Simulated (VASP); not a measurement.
# KTaO3 (Pm-3m) in VASP: notebook, part 2 of 2

VASP 6.6.1.

### Step 3. Single point, HSE06 (strain -2.0%)

Contents of POSCAR:

```
KTaO3
1.0
    3.9103284809      0.0000000000      0.0000000000
    0.0000000000      3.9103284809      0.0000000000
    0.0000000000      0.0000000000      3.9103284809
K Ta O
1 1 3
Direct
    0.0000000000      0.0000000000      0.0000000000
    0.5000000000      0.5000000000      0.5000000000
    0.5000000000      0.5000000000      0.0000000000
    0.5000000000      0.0000000000      0.5000000000
    0.0000000000      0.5000000000      0.5000000000
```

Contents of INCAR.step1:

```
PREC = Accurate
ENCUT = 520
EDIFF = 1E-5
ISMEAR = 0
SIGMA = 0.01
LREAL = F
LASPH = T
NELM = 80
ALGO = Normal
ISIF = 2
LWAVE = T
LCHARG = F
NBANDS = 27
GGA = PE
```

Contents of INCAR.step2:

```
PREC = Accurate
ENCUT = 520
EDIFF = 1E-6
ISMEAR = 0
SIGMA = 0.01
LREAL = F
LASPH = T
NELM = 80
ALGO = Normal
ISIF = 2
LWAVE = F
LCHARG = F
GGA = PE
LHFCALC = T
HFSCREEN = 0.2079
PRECFOCK = Fast
NBANDS = 27
ISTART = 1
```

Contents of KPOINTS:

```
regular mesh
0
Gamma
  4 4 4
```

Potentials or basis: VASP PAW PBE potentials, release 64 (K_sv, Ta_pv, O).

Command:

```
cat potpaw_PBE.64/K_sv/POTCAR potpaw_PBE.64/Ta_pv/POTCAR potpaw_PBE.64/O/POTCAR > POTCAR
cp INCAR.step1 INCAR
mpirun -np 1 vasp_std > vasp.out
cp INCAR.step2 INCAR
mpirun -np 1 vasp_std > vasp.out
```

OUTCAR:

```text
PREC = Accurate
   ENCUT = 520
   EDIFF = 1E-6
   ISMEAR = 0
   LREAL = F
   LASPH = T
   NELM = 80
   ISIF = 2
   GGA = PE
   LHFCALC = T
   HFSCREEN = 0.2079
   PRECFOCK = Fast
   ISTART = 1

 ion  position               nearest neighbor table
   1  0.000  0.000  0.000-   3 2.77   4 2.77   5 2.77   4 2.77   5 2.77   3 2.77   5 2.77   5 2.77
                             3 2.77   4 2.77   4 2.77   3 2.77   2 3.39   2 3.39   2 3.39   2 3.39
   2  0.500  0.500  0.500-   3 1.96   4 1.96   5 1.96   3 1.96   4 1.96   5 1.96   1 3.39   1 3.39
                             1 3.39   1 3.39   1 3.39   1 3.39   1 3.39   1 3.39
   3  0.500  0.500  0.000-   2 1.96   2 1.96   1 2.77   1 2.77   1 2.77   1 2.77
   4  0.500  0.000  0.500-   2 1.96   2 1.96   1 2.77   1 2.77   1 2.77   1 2.77
   5  0.000  0.500  0.500-   2 1.96   2 1.96   1 2.77   1 2.77   1 2.77   1 2.77

  LATTYP: Found a simple cubic cell.
 ALAT       =     3.9103284809

  Lattice vectors:

 A1 = (   3.9103284809,   0.0000000000,   0.0000000000)
 A2 = (   0.0000000000,   3.9103284809,   0.0000000000)
 A3 = (   0.0000000000,   0.0000000000,   3.9103284809)

Analysis of symmetry for initial positions (statically):
=====================================================================
 Subroutine PRICEL returns:
 Original cell was already a primitive cell.

 Routine SETGRP: Setting up the symmetry group for a
 simple cubic supercell.

 Subroutine GETGRP returns: Found 48 space group operations
 (whereof 48 operations were pure point group operations)
 out of a pool of 48 trial point group operations.

The static configuration has the point symmetry O_h .

Analysis of symmetry for dynamics (positions and initial velocities):
=====================================================================
 Subroutine PRICEL returns:
 Original cell was already a primitive cell.
[... 124 lines left out ...]
   GGA     = PE    functional components
   LHFCALC =     T    Hartree Fock is set to
   PRECFOCK=fast      Normal, Fast or Accurate (Low or Medium for compatibility)
   ENCUT4O =  -1.0   cutoff for four orbital integrals eV
   NKREDX  =     1    reduce k-point grid by
   NKREDY  =     1    reduce k-point grid by
   NKREDZ  =     1    reduce k-point grid by
   AEXX    =    0.2500 exact exchange contribution
   HFSCREEN=    0.2079 screening length (either q_TF or 0.3 A-1)
   HFSCREENC=   0.2079 screening length for correlation (either q_TF or 0.3 A-1)
   ENCUTFOCK=  -1.0 apply spherical cutoff to Coloumb kernel
   IVDW    =     0    specifies the selected vdW correction
   LEPSILON=     F    determine dielectric tensor
   LRPA    =     F    only Hartree local field effects (RPA)
 non-spin polarized calculation
 Gauss-broadening in eV      SIGMA  =   0.01
  energy-cutoff  :      520.00
  volume of cell :       59.79
 maximum number of plane-waves:      1640
 NGX is ok and might be reduce to    30

 number of electron      38.0000007 magnetization

 Free energy of the ion-electron system (eV)
  ---------------------------------------------------
  ext. energy  EPLUGINS =         0.00000000
  ---------------------------------------------------
  free energy    TOTEN  =       -49.20262842 eV

  energy without entropy =      -49.20262842  energy(sigma->0) =      -49.20262842

 E-fermi :   1.2232     XC(G=0):  -9.1780

 val. band max:        1.1075264976   @ k =   0.5000   0.5000   0.5000
 cond. band min:       4.7469756644   @ k =   0.0000   0.0000   0.0000
 fundamental gap:      3.6394491668
 Fermi energy:         1.2232319346

 k-point     1 :       0.0000    0.0000    0.0000
  band No.  band energies     occupation
      1     -34.6714      2.00000
      2     -34.6714      2.00000
      3     -34.6714      2.00000
      4     -28.0853      2.00000
      5     -18.3251      2.00000
      6     -17.5752      2.00000
[... 289 lines left out ...]
     26      14.0650      0.00000
     27      15.6881      0.00000

------------------------ aborting loop because EDIFF is reached ----------------------------------------

  FORCE on cell =-STRESS in cart. coord.  units (eV):
  Direction    XX          YY          ZZ          XY          YZ          ZX
  --------------------------------------------------------------------------------------
  -------------------------------------------------------------------------------------
  Total        5.3745123      5.3745123      5.3745123      0.0000000      0.0000000      0.0000000
  in kB      144.0157268    144.0157268    144.0157268      0.0000000      0.0000000      0.0000000
  external PRESSURE =     144.0157268 kB  Pullay stress =       0.0000000 kB

 VOLUME and BASIS-vectors are now :
 -----------------------------------------------------------------------------
  energy-cutoff  :      520.00
  volume of cell :       59.79
      direct lattice vectors                 reciprocal lattice vectors
     3.910328481  0.000000000  0.000000000     0.255732991  0.000000000  0.000000000
     0.000000000  3.910328481  0.000000000     0.000000000  0.255732991  0.000000000
     0.000000000  0.000000000  3.910328481     0.000000000  0.000000000  0.255732991

 POSITION                                       TOTAL-FORCE (eV/Angst)
 -----------------------------------------------------------------------------------
      0.00000      0.00000      0.00000         0.000000      0.000000      0.000000
      1.95516      1.95516      1.95516         0.000000      0.000000      0.000000
      1.95516      1.95516      0.00000         0.000000      0.000000      0.000000
      1.95516      0.00000      1.95516         0.000000      0.000000      0.000000
      0.00000      1.95516      1.95516         0.000000      0.000000      0.000000
 -----------------------------------------------------------------------------------
    total drift:                               -0.000002     -0.000001     -0.000002

  FREE ENERGIE OF THE ION-ELECTRON SYSTEM (eV)
  ---------------------------------------------------
  free  energy   TOTEN  =       -49.2026284211 eV

  energy  without entropy=      -49.2026284211  energy(sigma->0) =      -49.20262842
```

It took 5.8 min on 1 thread of AMD EPYC 9R45 (Zen 5), shared host; peak memory 0.26 GiB.

What came out:

```
Free energy            : -49.2026 eV
Pressure               : 14.4 GPa
Band gap on the k mesh : 3.64 eV (least direct gap 4.27 eV)
```

Levels at points of the mesh, in eV from the valence-band top:
| k point | band 17 | band 18 | band 19 | band 20 | band 21 | band 22 |
| --- | --- | --- | --- | --- | --- | --- |
| (0.00, 0.00, 0.00) | -0.63 | -0.63 | -0.63 | 3.64 | 3.64 | 3.64 |
| (0.50, 0.00, 0.00) | -1.76 | -0.90 | -0.90 | 3.83 | 7.00 | 7.00 |
| (0.50, 0.50, 0.00) | -1.62 | -1.62 | -0.05 | 7.05 | 7.05 | 8.60 |
| (0.50, 0.50, 0.50) | 0.00 | 0.00 | 0.00 | 8.79 | 8.79 | 8.79 |

Caveat: the cell differs from its parent crystal (strain -2.0%); the cell stands under pressure; the PAW data sets were made with another functional, which shifts forces and pressure a little; spin-orbit coupling is left out, which moves the levels of the heavy elements. A k mesh can miss the band edges.
